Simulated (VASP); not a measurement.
# MnHg (Pm-3m) in VASP: notebook

The runs below take MnHg through single point, with PBEsol+D3(BJ).

Program: VASP 6.6.1. These are calculated values, not measurements. Logs are shortened: lines on timing, memory, paths and dates and some standing lists are left out, and cuts for length are marked.

**1. The cell of the first run**

The structure is cubic, space group Pm-3m (No. 221). Conventional cell: a = 3.315 Å, b = 3.315 Å, c = 3.315 Å, α = 90.00°, β = 90.00°, γ = 90.00°. Mn (site symmetry m-3m) has 8 Hg at 2.87 Å and 6 Mn at 3.31 to 3.32 Å within 3.8 Å. Within 3.8 Å of Hg (site symmetry m-3m) lie 8 Mn at 2.87 Å and 6 Hg at 3.31 Å.

**2. Single point, PBEsol+D3(BJ), non-collinear spin, typed start, spin-orbit coupling**

INCAR reads:

```
SYSTEM = MnHg
  PREC = Accurate
  ENCUT = 500
  EDIFF = 1E-6
  ISMEAR = 1
  SIGMA = 0.1
  LREAL = .False.
  LASPH = .True.
  NELM = 200
  ALGO = Normal
  ISIF = 2
  LWAVE = .False.
  LCHARG = .True.
  MAGMOM = 0 0 4 0 0 0
  LORBIT = 11
  LSORBIT = .True.
  GGA_COMPAT = .False.
  LORBMOM = .True.
  LMAXMIX = 4
  GGA = PS
  IVDW = 12
  LVHAR = .True.
  NBANDS = 37
```

KPOINTS reads:

```
regular mesh
0
Gamma
  4 4 4
  0 0 0
```

POSCAR reads:

```
MnHg
1.0
    3.3150000000      0.0000000000      0.0000000000
    0.0000000000      3.3150000000      0.0000000000
    0.0000000000      0.0000000000      3.3150000000
Mn Hg
1 1
Direct
    0.5000000000      0.5000000000      0.5000000000
    0.0000000000      0.0000000000      0.0000000000
```

Potentials or basis: VASP PAW PBE potentials, release 64 (Mn_pv, Hg).

Launch:

```console
$ cat potpaw_PBE.64/Mn_pv/POTCAR potpaw_PBE.64/Hg/POTCAR > POTCAR
$ mpirun -np 1 vasp_ncl > vasp.out
```

OUTCAR:

```text
SYSTEM = MnHg
   PREC = Accurate
   ENCUT = 500
   EDIFF = 1E-6
   ISMEAR = 1
   LREAL = .False.
   LASPH = .True.
   NELM = 200
   ISIF = 2
   LORBIT = 11
   LSORBIT = .True.
   GGA = PS
   IVDW = 12
 IVDW          = 12

 ion  position               nearest neighbor table
   1  0.500  0.500  0.500-   2 2.87   2 2.87   2 2.87   2 2.87   2 2.87   2 2.87   2 2.87   2 2.87

   2  0.000  0.000  0.000-   1 2.87   1 2.87   1 2.87   1 2.87   1 2.87   1 2.87   1 2.87   1 2.87

  LATTYP: Found a simple cubic cell.
 ALAT       =     3.3150000000

  Lattice vectors:

 A1 = (   3.3150000000,   0.0000000000,   0.0000000000)
 A2 = (   0.0000000000,   3.3150000000,   0.0000000000)
 A3 = (   0.0000000000,   0.0000000000,   3.3150000000)

Analysis of symmetry for initial positions (statically):
=====================================================================
 Subroutine PRICEL returns:
 Original cell was already a primitive cell.

 Routine SETGRP: Setting up the symmetry group for a
 simple cubic supercell.

 Subroutine GETGRP returns: Found 48 space group operations
 (whereof 48 operations were pure point group operations)
 out of a pool of 48 trial point group operations.

The static configuration has the point symmetry O_h .

Analysis of symmetry for dynamics (positions and initial velocities):
=====================================================================
 Subroutine PRICEL returns:
 Original cell was already a primitive cell.

 Routine SETGRP: Setting up the symmetry group for a
 simple cubic supercell.

 Subroutine GETGRP returns: Found 48 space group operations
 (whereof 48 operations were pure point group operations)
 out of a pool of 48 trial point group operations.

The dynamic configuration has the point symmetry O_h .

Analysis of structural, dynamic, and magnetic symmetry:
=====================================================================
 Subroutine PRICEL returns:
 Original cell was already a primitive cell.

 Routine SETGRP: Setting up the symmetry group for a
 simple cubic supercell.

 Subroutine GETGRP returns: Found  8 space group operations
 (whereof  8 operations were pure point group operations)
 out of a pool of 48 trial point group operations.

The overall configuration has the point symmetry C_4h.

 Subroutine INISYM returns: Found  8 space group operations
 (whereof  8 operations are pure point group operations),
 and found     1 'primitive' translations

----------------------------------------------------------------------------------------

                                     Primitive cell

  volume of cell :      36.4293

  direct lattice vectors                    reciprocal lattice vectors
     3.315000000  0.000000000  0.000000000     0.301659125  0.000000000  0.000000000
     0.000000000  3.315000000  0.000000000     0.000000000  0.301659125  0.000000000
     0.000000000  0.000000000  3.315000000     0.000000000  0.000000000  0.301659125

  length of vectors
     3.315000000  3.315000000  3.315000000     0.301659125  0.301659125  0.301659125

  position of ions in fractional coordinates (direct lattice)
     0.500000000  0.500000000  0.500000000
     0.000000000  0.000000000  0.000000000

  ion indices of the primitive-cell ions
   primitive index   ion index
                 1           1
                 2           2

----------------------------------------------------------------------------------------

 KPOINTS: regular mesh

Automatic generation of k-mesh.
 Grid dimensions read from file:
 generate k-points for:    4    4    4

 Generating k-lattice:

  Cartesian coordinates                     Fractional coordinates (reciprocal lattice)
     0.075414781  0.000000000  0.000000000     0.250000000  0.000000000  0.000000000
[... 90 lines left out ...]

 number of electron      24.9999960 magnetization       0.0000000      0.0000000      3.7225040

 number of electron      24.9999960 magnetization       0.0000000     -0.0000000      3.7225036

 Free energy of the ion-electron system (eV)
  ---------------------------------------------------
  ext. energy  EPLUGINS =         0.00000000
  ---------------------------------------------------
  free energy    TOTEN  =        -9.89160750 eV

  energy without entropy =       -9.89341637  energy(sigma->0) =       -9.89221045

 E-fermi :   5.2597     XC(G=0): -11.8390

 val. band max:        5.2129100485   @ k =   0.2500   0.2500   0.2500
 cond. band min:       5.3051393880   @ k =   0.0000   0.0000   0.5000
 fundamental gap:      0.0922293395
 Fermi energy:         5.2596798859

 k-point     1 :       0.0000    0.0000    0.0000
  band No.  band energies     occupation
      1     -44.9727      1.00000
      2     -44.5709      1.00000
      3     -44.0615      1.00000
      4     -40.9208      1.00000
      5     -40.5247      1.00000
      6     -40.1912      1.00000
[... 709 lines left out ...]
     36      10.8119      0.00000
     37      10.8229      0.00000

------------------------ aborting loop because EDIFF is reached ----------------------------------------

 Edisp (eV)   -0.72216

 E8    (eV) :    -0.4909

  FORCE on cell =-STRESS in cart. coord.  units (eV):
  Direction    XX          YY          ZZ          XY          YZ          ZX
  --------------------------------------------------------------------------------------
  -------------------------------------------------------------------------------------
  Total      -2.23772    -2.23772    -2.24961    -0.00000    -0.00000     0.00000
  in kB     -98.41618   -98.41618   -98.93892    -0.00000    -0.00000     0.00000
  external pressure =      -98.59 kB  Pullay stress =        0.00 kB

 VOLUME and BASIS-vectors are now :
 -----------------------------------------------------------------------------
  energy-cutoff  :      500.00
  volume of cell :       36.43
      direct lattice vectors                 reciprocal lattice vectors
     3.315000000  0.000000000  0.000000000     0.301659125  0.000000000  0.000000000
     0.000000000  3.315000000  0.000000000     0.000000000  0.301659125  0.000000000
     0.000000000  0.000000000  3.315000000     0.000000000  0.000000000  0.301659125

 POSITION                                       TOTAL-FORCE (eV/Angst)
 -----------------------------------------------------------------------------------
      1.65750      1.65750      1.65750         0.000000      0.000000      0.000000
      0.00000      0.00000      0.00000         0.000000      0.000000      0.000000
 -----------------------------------------------------------------------------------
    total drift:                                0.000000     -0.000000     -0.000000

  FREE ENERGIE OF THE ION-ELECTRON SYSTEM (eV)
  ---------------------------------------------------
  free  energy   TOTEN  =       -10.6137697378 eV

  energy  without entropy=      -10.6155786052  energy(sigma->0) =      -10.61437269

 orbital moment (x)

 # of ion     p       d       tot
 ----------------------------------------
  1         0.000  -0.000  -0.000
  2         0.000   0.000   0.000
 ----------------------------------------
            0.000   0.000   0.000

 orbital moment (y)

 # of ion     p       d       tot
 ----------------------------------------
  1         0.000   0.000   0.000
  2         0.000   0.000   0.000
 ----------------------------------------
            0.000   0.000   0.000

 orbital moment (z)

 # of ion     p       d       tot
 ----------------------------------------
  1         0.000  -0.021  -0.021
  2         0.011   0.006   0.016
 ----------------------------------------
            0.011  -0.016  -0.005

 Spin-Orbit-Coupling matrix elements

 Ion:    1  E_soc:     -0.0289451
 l=   1
     0.0000000    -0.0036255    -0.0036557
    -0.0036255     0.0000000    -0.0036255
    -0.0036557    -0.0036255     0.0000000
 l=   2
     0.0000000    -0.0003312     0.0000000    -0.0003312    -0.0002335
    -0.0003312     0.0000000    -0.0009255    -0.0001966    -0.0003112
     0.0000000    -0.0009255     0.0000000    -0.0009255     0.0000000
    -0.0003312    -0.0001966    -0.0009255     0.0000000    -0.0003112
    -0.0002335    -0.0003112     0.0000000    -0.0003112     0.0000000
 l=   3
     0.0000000     0.0000000     0.0000000     0.0000000     0.0000000     0.0000000     0.0000000
     0.0000000     0.0000000     0.0000000     0.0000000     0.0000000     0.0000000     0.0000000
     0.0000000     0.0000000     0.0000000     0.0000000     0.0000000     0.0000000     0.0000000
     0.0000000     0.0000000     0.0000000     0.0000000     0.0000000     0.0000000     0.0000000
     0.0000000     0.0000000     0.0000000     0.0000000     0.0000000     0.0000000     0.0000000
     0.0000000     0.0000000     0.0000000     0.0000000     0.0000000     0.0000000     0.0000000
     0.0000000     0.0000000     0.0000000     0.0000000     0.0000000     0.0000000     0.0000000

 Ion:    2  E_soc:     -0.6629236
 l=   1
     0.0000000    -0.0391324    -0.0390140
    -0.0391324     0.0000000    -0.0391324
    -0.0390140    -0.0391324     0.0000000
 l=   2
     0.0000000    -0.0148350     0.0000000    -0.0148350    -0.0567535
    -0.0148350     0.0000000    -0.0422963    -0.0149384    -0.0141142
     0.0000000    -0.0422963     0.0000000    -0.0422963     0.0000000
    -0.0148350    -0.0149384    -0.0422963     0.0000000    -0.0141142
    -0.0567535    -0.0141142     0.0000000    -0.0141142     0.0000000
 l=   3
     0.0000000     0.0000000     0.0000000     0.0000000     0.0000000     0.0000000     0.0000000
     0.0000000     0.0000000     0.0000000     0.0000000     0.0000000     0.0000000     0.0000000
     0.0000000     0.0000000     0.0000000     0.0000000     0.0000000     0.0000000     0.0000000
     0.0000000     0.0000000     0.0000000     0.0000000     0.0000000     0.0000000     0.0000000
     0.0000000     0.0000000     0.0000000     0.0000000     0.0000000     0.0000000     0.0000000
     0.0000000     0.0000000     0.0000000     0.0000000     0.0000000     0.0000000     0.0000000
     0.0000000     0.0000000     0.0000000     0.0000000     0.0000000     0.0000000     0.0000000

 total charge

# of ion       s       p       d       tot
------------------------------------------
    1        0.245   6.168   5.001  11.414
    2        0.798   0.524   9.253  10.576
--------------------------------------------------
tot          1.044   6.692  14.255  21.991

 magnetization (x)

# of ion       s       p       d       tot
------------------------------------------
    1        0.000   0.000  -0.000  -0.000
    2        0.000   0.000   0.000   0.000
--------------------------------------------------
tot          0.000   0.000  -0.000  -0.000

 magnetization (y)

# of ion       s       p       d       tot
------------------------------------------
    1       -0.000  -0.000   0.000  -0.000
    2        0.000  -0.000   0.000   0.000
--------------------------------------------------
tot         -0.000  -0.000   0.000  -0.000

 magnetization (z)

# of ion       s       p       d       tot
------------------------------------------
    1        0.026   0.006   3.661   3.694
    2       -0.054  -0.069   0.039  -0.085
--------------------------------------------------
tot         -0.029  -0.063   3.700   3.609
```

Wall time 75 s (1 thread of Intel Xeon 8481C, shared host); peak memory 0.23 GiB.

Results:

| Quantity | Value |
| --- | --- |
| Free energy | -10.6138 eV |
| Pressure | -9.9 GPa |
| Net moment | 3.72 μB per cell |
| Valence electrons inside the program's atomic spheres | Mn 11.41; Hg 10.58 |
| Dispersion energy per atom | -0.361 eV |

Moments on the atoms (μB; x, y, z):
```
Mn   0.00  0.00  3.69
Hg   0.00  0.00 -0.09
```

Caveat: the k points lie up to 0.47 Å⁻¹ apart; the PAW data sets were made with another functional, which shifts forces and pressure a little.

[end of part 1 of 2]
